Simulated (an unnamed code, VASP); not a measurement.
# Two plane-wave programs on AlRu

```xyz
2
Lattice="2.9700 0.0000 0.0000 0.0000 2.9700 0.0000 0.0000 0.0000 2.9700" Properties=species:S:1:pos:R:3 pbc="T T T"
Ru    0.0000    0.0000    0.0000
Al    1.4850    1.4850    1.4850
```

Alike in both runs: task single point; functional LDA; k mesh 6 × 6 × 6; occupations gaussian, width 0.1 eV; no spin polarisation.

|  | VASP | unnamed code |
| --- | --- | --- |
| version | VASP 6.6.1 | unnamed code |
| potentials or method | VASP PAW LDA potentials, release 64 (Ru_pv, Al), cutoff 500 eV | scalar-relativistic, plane waves, PAW |
| valence electrons in the cell | 17 | 19 |

|  | VASP | unnamed code | unnamed code less VASP |
| --- | --- | --- | --- |
| gap on the k mesh at the Fermi level (eV) | none | none | - |
| pressure (GPa) | -3.2 | -3.7 | -0.56 |

LDA's correlation is that of Perdew and Zunger in VASP and of Perdew and Wang (1992) in the unnamed code. A gap of «none» marks a metal or a gap that the smearing closes. VASP's potentials hold 17 valence electrons a cell and the unnamed code's 19, so a difference there can come from the potentials and not from the codes.

Time and hardware:

- unnamed code: 0.4 s of wall time on 2 threads of an AMD EPYC 7R13 (Zen 3), started by `dft run input.yaml --threads 2 --pin off --max-ram 32768MiB --backend cpu --events-out ev --progress --plain --runs-dir out`.

Each time is that of a single run on a shared host, so it is rough. A time includes anything else that the run computed. The unnamed code was a development build.
